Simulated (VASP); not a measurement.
# Si8HC in VASP: a series of runs, part 2 of 2

VASP 6.6.1.

## (3) Single point, LDA, collinear spin

The input, INCAR:

```
SYSTEM = Si8HC
PREC = Accurate ; ENCUT = 520
EDIFF = 1E-6 ; ISMEAR = 0
SIGMA = 0.05 ; LREAL = .FALSE.
LASPH = .TRUE. ; NELM = 150
ALGO = Normal ; ISIF = 2
LWAVE = .FALSE. ; LCHARG = .TRUE.
ISPIN = 2 ; MAGMOM = 0 0 0 0 0 0 0 0 1 0
LORBIT = 11 ; LDIPOL = .TRUE.
IDIPOL = 3 ; DIPOL = 0.5 0.5 0.333
GGA = CA ; LELF = .TRUE.
LVHAR = .TRUE. ; LVACPOTAV = .TRUE.
NBANDS = 34
```

The input, KPOINTS:

```
regular mesh
0
G
  7 4 1
  0 0 0
```

The input, POSCAR:

```
Si8HC
1.0
    3.8016851341      0.0000000000      0.0000000000
    0.0000000000      6.2886938855      0.0000000000
    0.0000000000      0.0000000000     20.7958973402
Si C H
8 1 1
Direct
    0.0000000000      0.9369639535      0.1923456312
    0.0000000000      0.5630360465      0.1923456312
    0.5000000000      0.4369639535      0.2451181540
    0.5000000000      0.0630360465      0.2451181540
    0.5000000000      0.9330298456      0.3512004366
    0.5000000000      0.5669701544      0.3512004366
    0.0000000000      0.4261576321      0.3941112618
    0.0000000000      0.0738423679      0.3941112618
    0.1666666667      0.9261576321      0.4576868189
    0.1666666667      0.9261576321      0.5103455536
```

Potentials or basis: VASP PAW LDA potentials, release 64 (Si, C, H).

On the command line:

```
> cat potpaw_LDA.64/Si/POTCAR potpaw_LDA.64/C/POTCAR potpaw_LDA.64/H/POTCAR > POTCAR
> mpirun -np 1 vasp_std > vasp.out
```

OUTCAR:

```text
SYSTEM = Si8HC
   PREC = Accurate
   ENCUT = 520
   EDIFF = 1E-6
   ISMEAR = 0
   LREAL = .FALSE.
   LASPH = .TRUE.
   NELM = 150
   ISIF = 2
   ISPIN = 2
   LORBIT = 11
   GGA = CA

 ion  position               nearest neighbor table
   1  0.000  0.937  0.192-   4 2.33   4 2.33   2 2.35
   2  0.000  0.563  0.192-   3 2.33   3 2.33   1 2.35
   3  0.500  0.437  0.245-   2 2.33   2 2.33   4 2.35   6 2.35
   4  0.500  0.063  0.245-   1 2.33   1 2.33   3 2.35   5 2.35
   5  0.500  0.933  0.351-   8 2.28   8 2.28   6 2.30   4 2.35   9 2.55
   6  0.500  0.567  0.351-   7 2.28   7 2.28   5 2.30   3 2.35
   7  0.000  0.426  0.394-   8 2.22   6 2.28   6 2.28
   8  0.000  0.074  0.394-   9 1.74   7 2.22   5 2.28   5 2.28
   9  0.167  0.926  0.458-  10 1.10   8 1.74   5 2.55
  10  0.167  0.926  0.510-   9 1.10

  LATTYP: Found a simple orthorhombic cell.
 ALAT       =     3.8016851341
 B/A-ratio  =     1.6541858843
 C/A-ratio  =     5.4701787777

  Lattice vectors:

 A1 = (   3.8016851341,   0.0000000000,   0.0000000000)
 A2 = (   0.0000000000,   6.2886938855,   0.0000000000)
 A3 = (   0.0000000000,   0.0000000000,  20.7958973402)

Analysis of symmetry for initial positions (statically):
=====================================================================
 Subroutine PRICEL returns:
 Original cell was already a primitive cell.

 Routine SETGRP: Setting up the symmetry group for a
 simple orthorhombic supercell.

 Subroutine GETGRP returns: Found  1 space group operations
 (whereof  1 operations were pure point group operations)
 out of a pool of  8 trial point group operations.

The static configuration has the point symmetry C_1 .

Analysis of symmetry for dynamics (positions and initial velocities):
=====================================================================
 Subroutine PRICEL returns:
 Original cell was already a primitive cell.

 Routine SETGRP: Setting up the symmetry group for a
 simple orthorhombic supercell.

 Subroutine GETGRP returns: Found  1 space group operations
 (whereof  1 operations were pure point group operations)
 out of a pool of  8 trial point group operations.

The dynamic configuration has the point symmetry C_1 .

Analysis of structural, dynamic, and magnetic symmetry:
=====================================================================
 Subroutine PRICEL returns:
 Original cell was already a primitive cell.

 Routine SETGRP: Setting up the symmetry group for a
 simple orthorhombic supercell.

 Subroutine GETGRP returns: Found  1 space group operations
 (whereof  1 operations were pure point group operations)
 out of a pool of  8 trial point group operations.

The overall configuration has the point symmetry C_1 .

 Subroutine INISYM returns: Found  1 space group operations
 (whereof  1 operations are pure point group operations),
 and found     1 'primitive' translations

----------------------------------------------------------------------------------------

                                     Primitive cell

  volume of cell :     497.1807

  direct lattice vectors                    reciprocal lattice vectors
     3.801685134  0.000000000  0.000000000     0.263041247  0.000000000  0.000000000
     0.000000000  6.288693885  0.000000000     0.000000000  0.159015531  0.000000000
     0.000000000  0.000000000 20.795897340     0.000000000  0.000000000  0.048086408

  length of vectors
     3.801685134  6.288693885 20.795897340     0.263041247  0.159015531  0.048086408
[... 112 lines left out ...]
   GGA     = CA    functional components
   LHFCALC =     F    Hartree Fock is set to
   AEXX    =    0.0000 exact exchange contribution
   IVDW    =     0    specifies the selected vdW correction
   LEPSILON=     F    determine dielectric tensor
   LRPA    =     F    only Hartree local field effects (RPA)
 spin polarized calculation
 Gauss-broadening in eV      SIGMA  =   0.05
  energy-cutoff  :      520.00
  volume of cell :      497.18
 maximum number of plane-waves:     13430
   NGX = 15   NGY = 23   NGZ = 77

 dipolmoment           0.000000      0.000000      0.020351 electrons x Angstroem

 number of electron      37.0000002 magnetization       0.2956320

 dipolmoment           0.000000      0.000000     -0.036789 electrons x Angstroem

 Free energy of the ion-electron system (eV)
  ---------------------------------------------------
  ext. energy  EPLUGINS =         0.00000000
  ---------------------------------------------------
  free energy    TOTEN  =       -53.42885153 eV

  energy without entropy =      -53.41974859  energy(sigma->0) =      -53.42430006

 E-fermi :  -1.2536     XC(G=0):  -4.0825

 val. band max:       -1.2595626241   @ k =   0.2857  -0.2500   0.0000
 cond. band min:      -1.2354606916   @ k =   0.2857   0.0000   0.0000
 fundamental gap:      0.0241019325
 Fermi energy:        -1.2535712777

 spin component 1

 k-point     1 :       0.0000    0.0000    0.0000
  band No.  band energies     occupation
      1     -13.7515      1.00000
      2     -12.3936      1.00000
      3     -11.2836      1.00000
      4     -10.4272      1.00000
      5      -9.1948      1.00000
      6      -8.6612      1.00000
[... 484 lines left out ...]
     29       3.4071      0.00000
     30       3.6995      0.00000
 Fermi energy:        -1.2535712777

 spin component 2

 k-point     1 :       0.0000    0.0000    0.0000
  band No.  band energies     occupation
      1     -13.6709      1.00000
      2     -12.3386      1.00000
      3     -11.2502      1.00000
      4     -10.3833      1.00000
      5      -9.1742      1.00000
      6      -8.6426      1.00000
[... 484 lines left out ...]
     29       3.4227      0.00000
     30       3.7143      0.00000
 [bands above 30 left out]

------------------------ aborting loop because EDIFF is reached ----------------------------------------

  FORCE on cell =-STRESS in cart. coord.  units (eV):
  Direction    XX          YY          ZZ          XY          YZ          ZX
  --------------------------------------------------------------------------------------
  -------------------------------------------------------------------------------------
  Total        2.0738493      0.1804391     -0.0576482     -0.9300899     -0.6539786      0.9752598
  in kB        6.6830316      0.5814695     -0.1857727     -2.9972380     -2.1074626      3.1427991
  external PRESSURE =       2.3595761 kB  Pullay stress =       0.0000000 kB

 VOLUME and BASIS-vectors are now :
 -----------------------------------------------------------------------------
  energy-cutoff  :      520.00
  volume of cell :      497.18
      direct lattice vectors                 reciprocal lattice vectors
     3.801685134  0.000000000  0.000000000     0.263041247  0.000000000  0.000000000
     0.000000000  6.288693885  0.000000000     0.000000000  0.159015531  0.000000000
     0.000000000  0.000000000 20.795897340     0.000000000  0.000000000  0.048086408

 POSITION                                       TOTAL-FORCE (eV/Angst)
 -----------------------------------------------------------------------------------
      0.00000      5.89228      4.00000        -0.112168     -0.397034      0.513987
      0.00000      3.54076      4.00000         0.027373      0.409694      0.495572
      1.90084      2.74793      5.09745         0.057894      0.018835     -0.646355
      1.90084      0.39641      5.09745         0.066703      0.021350     -0.809357
      1.90084      5.86754      7.30353         0.055675     -0.509379     -0.047082
      1.90084      3.56550      7.30353        -0.050100      0.047633     -0.040683
      0.00000      2.67997      8.19590         0.036669      1.550225      0.216892
      0.00000      0.46437      8.19590        -0.365565     -0.547324      0.631470
      0.63361      5.82432      9.51801        -0.297036     -0.499657     -0.353088
      0.63361      5.82432     10.61309         0.580554     -0.094343      0.038644
 -----------------------------------------------------------------------------------
    total drift:                                0.000027     -0.000108      0.000149

  FREE ENERGIE OF THE ION-ELECTRON SYSTEM (eV)
  ---------------------------------------------------
  free  energy   TOTEN  =       -53.4288515278 eV

  energy  without entropy=      -53.4197485859  energy(sigma->0) =      -53.42430006

 vacuum level on the upper side and lower side of the slab         3.408         3.686

 total charge

# of ion       s       p       d       tot
------------------------------------------
    1        0.804   0.852   0.000   1.656
    2        0.803   0.856   0.000   1.659
    3        0.773   0.920   0.000   1.693
    4        0.776   0.919   0.000   1.695
    5        0.785   0.934   0.000   1.719
    6        0.771   0.952   0.000   1.723
    7        0.807   0.905   0.000   1.712
    8        0.762   1.033   0.000   1.795
    9        0.882   1.482   0.000   2.364
   10        0.599   0.050   0.000   0.649
--------------------------------------------------
tot          7.761   8.903   0.000  16.665

 magnetization (x)

# of ion       s       p       d       tot
------------------------------------------
    1       -0.001  -0.012   0.000  -0.013
    2        0.004   0.022   0.000   0.027
    3       -0.001   0.001   0.000   0.000
    4        0.002   0.005   0.000   0.007
    5        0.002   0.003   0.000   0.005
    6        0.001   0.005   0.000   0.006
    7       -0.000  -0.009   0.000  -0.009
    8        0.000  -0.001   0.000  -0.001
    9        0.010   0.111   0.000   0.121
   10       -0.001   0.002   0.000   0.001
--------------------------------------------------
tot          0.016   0.127   0.000   0.143
```

It took 29 min on 1 thread of AMD EPYC (Zen 3), shared host; peak memory 0.64 GiB.

Results:

| Item | Value |
| --- | --- |
| Free energy | -53.4289 eV |
| Largest force | 1.566 eV/Å |
| Net moment | 0.30 μB per cell |
| Site moments | Si -0.01, +0.03, +0.00, +0.01, -0.00 (each value once); C +0.12; H +0.00 μB |
| Valence electrons inside the program's atomic spheres | Si 1.66, 1.69, 1.70, 1.72, 1.71, 1.79 (each value once); C 2.36; H 0.65 |

Forces on the atoms (eV/Å):
```
Si  -0.112 -0.397  0.514
Si   0.027  0.410  0.496
Si   0.058  0.019 -0.646
Si   0.067  0.021 -0.809
Si   0.056 -0.509 -0.047
Si  -0.050  0.048 -0.041
Si   0.037  1.550  0.217
Si  -0.366 -0.547  0.631
C   -0.297 -0.500 -0.353
H    0.581 -0.094  0.039
```
